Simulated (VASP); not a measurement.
Write the native input for VASP 6.6.1 that does the following.

```
Task                   : single point
Functional             : PBE
Potentials or basis    : VASP PAW PBE potentials, release 64 (Si)
Cutoff                 : 400 eV
k mesh                 : 1 × 1 × 1
Occupations            : gaussian, width 0.05 eV
Spin                   : no spin polarisation
Dipole correction      : no
Further INCAR settings : LREAL = Auto; ALGO = Normal; EDIFF = 1e-06; NBANDS = 163
```

The structure of Si (a cell with a defect) lies in POSCAR:

```
Si
1.0
   10.8600000000      0.0000000000      0.0000000000
    0.0000000000     10.8600000000      0.0000000000
    0.0000000000      0.0000000000     10.8600000000
Si
63
Direct
    0.5008027624      0.0000308471     -0.0001810313
    0.6327281768      0.1319486188      0.1213981584
    0.7686744015      0.2678990792      0.0035755064
    0.9129222836      0.4121377532      0.1162356354
    0.7506507366      0.0013369245      0.2470644567
    0.8754373849      0.1288959484      0.3690066298
    0.0000654696     -0.0005690608      0.0004867403
    0.1251192449      0.1256546041      0.1248437385
    0.2458987109      0.2533311234     -0.0003034070
    0.3737647330      0.3748588398      0.1248592081
    0.5002042357      0.4992905157      0.0004883978
    0.6264318600      0.6243409761      0.1248438306
    0.7541084715      0.7451209024     -0.0003038674
    0.8756375691      0.8729871087      0.1248573665
    0.2509549724     -0.0010177716      0.2480868324
    0.3772077348      0.1239461326      0.3731742173
    0.5021186924      0.2498754144      0.2470640884
    0.6296726519      0.3746633517      0.3690097606
    0.7586502762      0.5026410681      0.2459604972
    0.8721105893      0.6279758748      0.3801228361
    0.5001544199     -0.0006186924      0.5003333333
    0.6255716390      0.1247939227      0.6246232965
    0.7500430018      0.2492666667      0.4977603131
    0.8743155617      0.3735383057      0.6233881215
    0.7504346225      0.0019233886      0.7521641805
    0.8763339779      0.1282335175      0.8771651934
    0.0956672192      0.5948885820      0.1265657459
    0.2335717311      0.7327903315      0.0052189687
    0.3694183241      0.8686446593      0.1225196133
    0.0034230203      0.2578740331      0.2459660221
    0.1287548803      0.3713353591      0.3801305709
    0.2469054328      0.4974874770      0.2510605893
    0.3739455801      0.6262523020      0.3725870166
    0.4997593923      0.7501823204      0.2480843462
    0.6247222836      0.8764301105      0.3731796501
    0.0000244936      0.0005656538      0.4957255985
    0.1262764273      0.1205807551      0.6253101289
    0.2536554328      0.2455442910      0.5034855433
    0.3783821363      0.3734908840      0.6250260589
    0.5013357274      0.4992512891      0.4957241252
    0.6213565378      0.6254973297      0.6253065378
    0.7463246777      0.7528769797      0.5034848987
    0.8742699816      0.8776063536      0.6250264273
    0.2490447514     -0.0040338858      0.7531866483
    0.3734552486      0.1257153775      0.8742331492
    0.5027021179      0.2496599448      0.7521636280
    0.6290085635      0.3755602210      0.8771683241
    0.7497250460      0.5001040516      0.7478130755
    0.8778207182      0.6187439227      0.8727298343
   -0.0017334254      0.7461309392      0.2510608656
    0.1270284530      0.8731703499      0.3725939227
    0.0000954880      0.4993216390      0.5001074586
    0.1251196133      0.6243436464      0.6248268877
    0.2502932781      0.7495147330      0.5004803867
    0.3749109576      0.8741325046      0.6259369245
    0.0008819521      0.2489528545      0.7478162983
    0.1195174954      0.3770482505      0.8727399632
    0.2486881215      0.4973345304      0.7494952118
    0.3701686924      0.6221806630      0.8780699816
    0.4967462247      0.7482689687      0.7531860958
    0.6264922652      0.8726790976      0.8742385820
   -0.0018869245      0.7479162983      0.7494963168
    0.1229597606      0.8693917127      0.8780767035
```

The input as run:

INCAR

```
ALGO     = Normal         # electronic algorithm
EDIFF    = 1E-6           # SCF threshold, eV
ENCUT    = 400            # plane-wave cutoff, eV
GGA      = PE             # functional
GGA_COMPAT= F            
ISIF     = 2              # what is computed and relaxed
ISMEAR   = 0              # smearing method
LASPH    = T              # aspherical terms in the spheres
LCHARG   = T              # write CHGCAR
LELF     = T              # ELF
LREAL    = Auto         
LVHAR    = T            
LWAVE    = F              # write WAVECAR
NBANDS   = 163            # bands
NELM     = 120            # most SCF steps
PREC     = Accurate       # precision mode
SIGMA    = 0.05           # smearing width, eV
```

KPOINTS

```
k-points
0
Gamma
  1 1 1
```

Potentials or basis: VASP PAW PBE potentials, release 64 (Si).

Run with:

```bash
$ cat potpaw_PBE.64/Si/POTCAR > POTCAR
$ mpirun -np 1 vasp_gam > vasp.out
```

Results of the run:

```
Pressure      : 1.4 GPa
Largest force : 0.183 eV/Å
```

Caveat: the k points lie up to 0.58 Å⁻¹ apart.

Run time: 5.5 min on 1 thread of Intel Xeon 8259CL (shared host), peak memory 0.74 GiB.
